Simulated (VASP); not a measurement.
# AlH4 (P4/mmm) in VASP: single point with PBE

Aim: the single point of AlH4 with PBE.

Everything below comes from runs of VASP 6.6.1. Logs are shortened: lines on timing, memory, paths and dates and some standing lists are left out, and cuts for length are marked.

## 1. The cell of the first run

Symmetry: P4/mmm, No. 123, tetragonal system. The conventional cell has a = 4.032 Å, b = 4.032 Å, c = 2.386 Å, α = 90.00°, β = 90.00°, γ = 90.00°. Al (site symmetry 4/mmm) has 8 H at 1.84 Å and 2 Al at 2.39 Å within 2.4 Å. Within 2.4 Å of H (site symmetry m2m) lie 2 Al at 1.84 Å and 6 H at 1.97 to 2.39 Å.

## 2. Single point, PBE

INCAR reads:

```
SYSTEM = AlH4
PREC = Accurate ; ENCUT = 500
EDIFF = 1E-6 ; ISMEAR = 0
SIGMA = 0.2 ; LREAL = .FALSE.
LASPH = .TRUE. ; NELM = 120
ALGO = Normal ; ISIF = 2
LWAVE = .FALSE. ; LCHARG = .FALSE.
GGA = PE ; NBANDS = 18
GGA_COMPAT = .FALSE.
```

KPOINTS reads:

```
Automatic mesh
0
G
  8 6 4
  0 0 0
```

POSCAR reads:

```
AlH4
1.0
    0.0000000000      0.0000000000     -2.3857776544
    0.0000000000     -4.0318337873      0.0000000000
   -8.0636675746      0.0000000000      0.0000000000
Al H
2 8
Direct
    0.0000000000      0.5000000000      0.7500000000
    0.0000000000      0.5000000000      0.2500000000
    0.5000000000      0.2554108353      0.6277054176
    0.5000000000      0.2554108353      0.1277054176
    0.5000000000      0.7445891647      0.8722945824
    0.5000000000      0.7445891647      0.3722945824
    0.5000000000      0.2554108353      0.8722945824
    0.5000000000      0.2554108353      0.3722945824
    0.5000000000      0.7445891647      0.6277054176
    0.5000000000      0.7445891647      0.1277054176
```

Potentials or basis: VASP PAW PBE potentials, release 64 (Al, H).

Run with:

```console
> cat potpaw_PBE.64/Al/POTCAR potpaw_PBE.64/H/POTCAR > POTCAR
> mpirun -np 1 vasp_std > vasp.out
```

OUTCAR:

```text
SYSTEM = AlH4
   PREC = Accurate
   ENCUT = 500
   EDIFF = 1E-6
   ISMEAR = 0
   LREAL = .FALSE.
   LASPH = .TRUE.
   NELM = 120
   ISIF = 2
   GGA = PE

 ion  position               nearest neighbor table
   1  0.000  0.500  0.750-   3 1.84   5 1.84   7 1.84   9 1.84   3 1.84   5 1.84   7 1.84   9 1.84

   2  0.000  0.500  0.250-   4 1.84   6 1.84   8 1.84  10 1.84   4 1.84   6 1.84   8 1.84  10 1.84

   3  0.500  0.255  0.628-   1 1.84   1 1.84
   4  0.500  0.255  0.128-   2 1.84   2 1.84
   5  0.500  0.745  0.872-   1 1.84   1 1.84
   6  0.500  0.745  0.372-   2 1.84   2 1.84
   7  0.500  0.255  0.872-   1 1.84   1 1.84
   8  0.500  0.255  0.372-   2 1.84   2 1.84
   9  0.500  0.745  0.628-   1 1.84   1 1.84
  10  0.500  0.745  0.128-   2 1.84   2 1.84

  LATTYP: Found a simple orthorhombic cell.
 ALAT       =     2.3857776544
 B/A-ratio  =     1.6899453224
 C/A-ratio  =     3.3798906448

  Lattice vectors:

 A1 = (   0.0000000000,   0.0000000000,  -2.3857776544)
 A2 = (   0.0000000000,  -4.0318337873,   0.0000000000)
 A3 = (  -8.0636675746,   0.0000000000,   0.0000000000)

Analysis of symmetry for initial positions (statically):
=====================================================================
 Subroutine PRICEL returns following result:

  LATTYP: Found a simple tetragonal cell.
 ALAT       =     4.0318337873
 C/A-ratio  =     0.5917351211

  Lattice vectors:

 A1 = (   0.0000000000,  -4.0318337873,   0.0000000000)
 A2 = (  -4.0318337873,   0.0000000000,   0.0000000000)
 A3 = (   0.0000000000,   0.0000000000,  -2.3857776544)

   2 primitive cells build up your supercell.

 Routine SETGRP: Setting up the symmetry group for a
 simple orthorhombic supercell.

 Subroutine GETGRP returns: Found  8 space group operations
 (whereof  8 operations were pure point group operations)
 out of a pool of  8 trial point group operations.

The static configuration has the point symmetry D_2h.

Analysis of symmetry for dynamics (positions and initial velocities):
=====================================================================
 Subroutine PRICEL returns following result:

  LATTYP: Found a simple tetragonal cell.
 ALAT       =     4.0318337873
 C/A-ratio  =     0.5917351211

  Lattice vectors:

 A1 = (   0.0000000000,  -4.0318337873,   0.0000000000)
 A2 = (  -4.0318337873,   0.0000000000,   0.0000000000)
 A3 = (   0.0000000000,   0.0000000000,  -2.3857776544)

   2 primitive cells build up your supercell.

 Routine SETGRP: Setting up the symmetry group for a
 simple orthorhombic supercell.

 Subroutine GETGRP returns: Found  8 space group operations
 (whereof  8 operations were pure point group operations)
 out of a pool of  8 trial point group operations.

The dynamic configuration has the point symmetry D_2h.

 Subroutine INISYM returns: Found  8 space group operations
 (whereof  8 operations are pure point group operations),
 and found     2 'primitive' translations

----------------------------------------------------------------------------------------

                                     Primitive cell

  volume of cell :      38.7824

  direct lattice vectors                    reciprocal lattice vectors
     0.000000000 -4.031833787  0.000000000     0.000000000 -0.248026097  0.000000000
    -4.031833787  0.000000000  0.000000000    -0.248026097  0.000000000  0.000000000
     0.000000000  0.000000000 -2.385777654     0.000000000  0.000000000 -0.419150543

  length of vectors
     4.031833787  4.031833787  2.385777654     0.248026097  0.248026097  0.419150543

  position of ions in fractional coordinates (direct lattice)
     0.500000000  0.500000000  0.000000000
     0.255410835  0.255410835  0.500000000
     0.744589165  0.744589165  0.500000000
     0.255410835  0.744589165  0.500000000
     0.744589165  0.255410835  0.500000000

  ion indices of the primitive-cell ions
   primitive index   ion index
                 1           1
                 2           3
                 3           5
                 4           7
                 5           9

----------------------------------------------------------------------------------------

 KPOINTS: Automatic mesh

Automatic generation of k-mesh.
 Grid dimensions read from file:
 generate k-points for:    8    6    4

 Generating k-lattice:

  Cartesian coordinates                     Fractional coordinates (reciprocal lattice)
     0.000000000  0.000000000 -0.052393818     0.125000000  0.000000000  0.000000000
     0.000000000 -0.041337683  0.000000000     0.000000000  0.166666667  0.000000000
    -0.031003262  0.000000000  0.000000000     0.000000000  0.000000000  0.250000000

  Length of vectors
     0.052393818  0.041337683  0.031003262

  Shift w.r.t. Gamma in fractional coordinates (k-lattice)
     0.000000000  0.000000000  0.000000000

 Subroutine IBZKPT returns following result:
 ===========================================

 Found     60 irreducible k-points:

 Following reciprocal coordinates:
            Coordinates               Weight
  0.000000  0.000000  0.000000      1.000000
  0.125000  0.000000  0.000000      2.000000
  0.250000  0.000000  0.000000      2.000000
  0.375000  0.000000  0.000000      2.000000
  0.500000  0.000000  0.000000      1.000000
  0.000000  0.166667  0.000000      2.000000
[... 16 lines left out ...]
  0.250000  0.000000  0.250000      4.000000
  0.375000  0.000000  0.250000      4.000000
 [... further k-points ...]
   k-points           NKPTS =     60   k-points in BZ     NKDIM =     60   number of bands    NBANDS=     18
   number of dos      NEDOS =    301   number of ions     NIONS =     10
   total plane-waves  NPLWV =  32400
   dimension x,y,z NGX =    18 NGY =   30 NGZ =   60
   dimension x,y,z NGXF=    36 NGYF=   60 NGZF=  120
   ions per type =               2   8
   NGX,Y,Z   is equivalent  to a cutoff of  12.54, 12.37, 12.37 a.u.
   NGXF,Y,Z  is equivalent  to a cutoff of  25.09, 24.74, 24.74 a.u.
 SYSTEM =  AlH4
   PREC   = accura    normal or accurate (medium, high low for compatibility)
   ISTART =      0    job   : 0-new  1-cont  2-samecut
   ICHARG =      2    charge: 1-file 2-atom 10-const
   ISPIN  =      1    spin polarized calculation?
   LNONCOLLINEAR =      F non collinear calculations
   LSORBIT =      F    spin-orbit coupling
   LASPH  =      T    aspherical Exc in radial PAW
   ENCUT  =  500.0 eV  36.75 Ry    6.06 a.u.   4.35  7.35 14.70*2*pi/ulx,y,z
   NELM   =    120;   NELMIN=  2; NELMDL= -5     # of ELM steps
   EDIFF  = 0.1E-05   stopping-criterion for ELM
   LREAL  =      F    real-space projection
   EDIFFG = 0.1E-04   stopping-criterion for IOM
   NSW    =      0    number of steps for IOM
   IBRION =     -1    ionic relax: 0-MD 1-quasi-New 2-CG
   NFREE  =      0    steps in history (QN), initial steepest desc. (CG)
   ISIF   =      2    stress and relaxation
   ISYM   =      2    0-nonsym 1-usesym 2-fastsym
   POTIM  = 0.5000    time-step for ionic-motion
   TEBEG  =    0.0;   TEEND  =   0.0 temperature during run
   PSTRESS=    0.0 pullay stress
   NELECT =      14.0000    total number of electrons
   NUPDOWN=      -1.0000    fix difference up-down
   EMIN   =  10.00;   EMAX   =-10.00  energy-range for DOS
   EFERMI =   0.00;   METHOD = LEGACY
   ISMEAR =     0;   SIGMA  =   0.20  broadening in eV -4-tet -1-fermi 0-gaus
   EFERMI_NEDOS =   21; number of points for ismear=-14 and -15
   IALGO  =     38    algorithm
   IMIX   =      4    mixing-type and parameters
     AMIX     =   0.40;   BMIX     =  1.00
     AMIX_MAG =   1.60;   BMIX_MAG =  1.00
  volume/ion in A,a.u.               =       7.76        52.34
  Fermi-wavevector in a.u.,A,eV,Ry     =   0.925186  1.748348 11.646170  0.855969
  Thomas-Fermi vector in A             =   2.051013
   LORBIT       =      0    0 simple, 1 ext, 2 COOP (PROOUT), +10 PAW based schemes
   GGA     = PE    functional components
   LHFCALC =     F    Hartree Fock is set to
   AEXX    =    0.0000 exact exchange contribution
   IVDW    =     0    specifies the selected vdW correction
   LEPSILON=     F    determine dielectric tensor
   LRPA    =     F    only Hartree local field effects (RPA)
 non-spin polarized calculation
 Gauss-broadening in eV      SIGMA  =   0.20
  energy-cutoff  :      500.00
  volume of cell :       77.56
 maximum number of plane-waves:      2001
 NGX is ok and might be reduce to    18

 number of electron      14.0000000 magnetization

 Free energy of the ion-electron system (eV)
  ---------------------------------------------------
  ext. energy  EPLUGINS =         0.00000000
  ---------------------------------------------------
  free energy    TOTEN  =       -28.92831864 eV

  energy without entropy =      -28.90468981  energy(sigma->0) =      -28.91650423

 E-fermi :   2.1882     XC(G=0):  -8.8103

 val. band max:        2.1780951555   @ k =   0.3750   0.3333   0.2500
 cond. band min:       2.2694056579   @ k =   0.5000   0.1667   0.2500
 fundamental gap:      0.0913105024
 Fermi energy:         2.1882150921

 k-point     1 :       0.0000    0.0000    0.0000
  band No.  band energies     occupation
      1      -8.9129      2.00000
      2      -7.9557      2.00000
      3      -4.9997      2.00000
      4      -2.2135      2.00000
      5      -2.2128      2.00000
      6      -1.3020      2.00000
[... 10 lines left out ...]
     17      14.2589      0.00000
     18      16.5199      0.00000

 k-point     2 :       0.1250    0.0000    0.0000
  band No.  band energies     occupation
      1      -8.5489      2.00000
      2      -7.5956      2.00000
      3      -4.6549      2.00000
      4      -1.8983      2.00000
      5      -1.8976      2.00000
      6      -0.9920      2.00000
[... 10 lines left out ...]
     17      12.7041      0.00000
     18      13.3999      0.00000

 k-point     3 :       0.2500    0.0000    0.0000
  band No.  band energies     occupation
      1      -7.5010      2.00000
      2      -6.5639      2.00000
      3      -3.6591      2.00000
      4      -0.9994      2.00000
      5      -0.9987      2.00000
      6      -0.1069      2.00000
[... 10 lines left out ...]
     17      12.6131      0.00000
     18      13.2120      0.00000

 k-point     4 :       0.3750    0.0000    0.0000
  band No.  band energies     occupation
      1      -5.9936      2.00000
      2      -5.0993      2.00000
      3      -2.2191      2.00000
      4       0.2457      2.00000
      5       0.2464      2.00000
      6       1.1224      2.00000
[... 375 lines left out ...]
      4      -2.3667      2.00000
      5      -1.8027      2.00000
      6      -1.1848      2.00000
[... 10 lines left out ...]
     17      13.2678      0.00000
     18      15.1145      0.00000

 k-point    23 :       0.2500    0.0000    0.2500
  band No.  band energies     occupation
      1      -7.4012      2.00000
      2      -6.7606      2.00000
      3      -3.2724      2.00000
      4      -1.4442      2.00000
      5      -0.9047      2.00000
      6      -0.2952      2.00000
[... 10 lines left out ...]
     17      12.1848      0.00000
     18      12.7964      0.00000

 k-point    24 :       0.3750    0.0000    0.2500
  band No.  band energies     occupation
      1      -5.8975      2.00000
      2      -5.2848      2.00000
      3      -1.8557      2.00000
      4      -0.1557      2.00000
      5       0.3393      2.00000
      6       0.9389      2.00000
[... 10 lines left out ...]
     17      10.2250      0.00000
     18      12.1519      0.00000

 [... further k-points ...]

------------------------ aborting loop because EDIFF is reached ----------------------------------------

  FORCE on cell =-STRESS in cart. coord.  units (eV):
  Direction    XX          YY          ZZ          XY          YZ          ZX
  --------------------------------------------------------------------------------------
  -------------------------------------------------------------------------------------
  Total       -0.0496314      0.0952698     -0.4358848      0.0000000     -0.0000000      0.0000000
  in kB       -1.0251838      1.9678892     -9.0036192      0.0000000     -0.0000000      0.0000000
  external PRESSURE =      -2.6869713 kB  Pullay stress =       0.0000000 kB

 VOLUME and BASIS-vectors are now :
 -----------------------------------------------------------------------------
  energy-cutoff  :      500.00
  volume of cell :       77.56
      direct lattice vectors                 reciprocal lattice vectors
     0.000000000  0.000000000 -2.385777654     0.000000000  0.000000000 -0.419150543
     0.000000000 -4.031833787  0.000000000     0.000000000 -0.248026097  0.000000000
    -8.063667575  0.000000000  0.000000000    -0.124013049  0.000000000  0.000000000

 POSITION                                       TOTAL-FORCE (eV/Angst)
 -----------------------------------------------------------------------------------
     -6.04775     -2.01592      0.00000         0.000000      0.000000     -0.000000
     -2.01592     -2.01592      0.00000         0.000000      0.000000     -0.000000
     -5.06161     -1.02977     -1.19289         0.004880     -0.004495     -0.000000
     -1.02977     -1.02977     -1.19289         0.004880     -0.004495     -0.000000
     -7.03389     -3.00206     -1.19289        -0.004880      0.004495      0.000000
     -3.00206     -3.00206     -1.19289        -0.004880      0.004495     -0.000000
     -7.03389     -1.02977     -1.19289        -0.004880     -0.004495      0.000000
     -3.00206     -1.02977     -1.19289        -0.004880     -0.004495      0.000000
     -5.06161     -3.00206     -1.19289         0.004880      0.004495     -0.000000
     -1.02977     -3.00206     -1.19289         0.004880      0.004495     -0.000000
 -----------------------------------------------------------------------------------
    total drift:                                0.000000     -0.000000     -0.000000

  FREE ENERGIE OF THE ION-ELECTRON SYSTEM (eV)
  ---------------------------------------------------
  free  energy   TOTEN  =       -28.9283186394 eV

  energy  without entropy=      -28.9046898123  energy(sigma->0) =      -28.91650423
```

Run time: 56 s. Hardware: 1 thread of Intel Xeon (Emerald Rapids), shared host; peak memory 0.21 GiB.

Results:

```
Free energy            : -28.9283 eV
Pressure               : -0.3 GPa
Largest force          : 0.007 eV/Å
Band gap on the k mesh : zero (bands 7 and 8 overlap by 3.79 eV)
```

Forces on the atoms (eV/Å):
```
Al   0.000  0.000  0.000
Al   0.000  0.000  0.000
H    0.005 -0.004  0.000
H    0.005 -0.004  0.000
H   -0.005  0.004  0.000
H   -0.005  0.004  0.000
H   -0.005 -0.004  0.000
H   -0.005 -0.004  0.000
H    0.005  0.004  0.000
H    0.005  0.004  0.000
```

The gap in the log of VASP goes by the Fermi energy; the results here count the filled bands.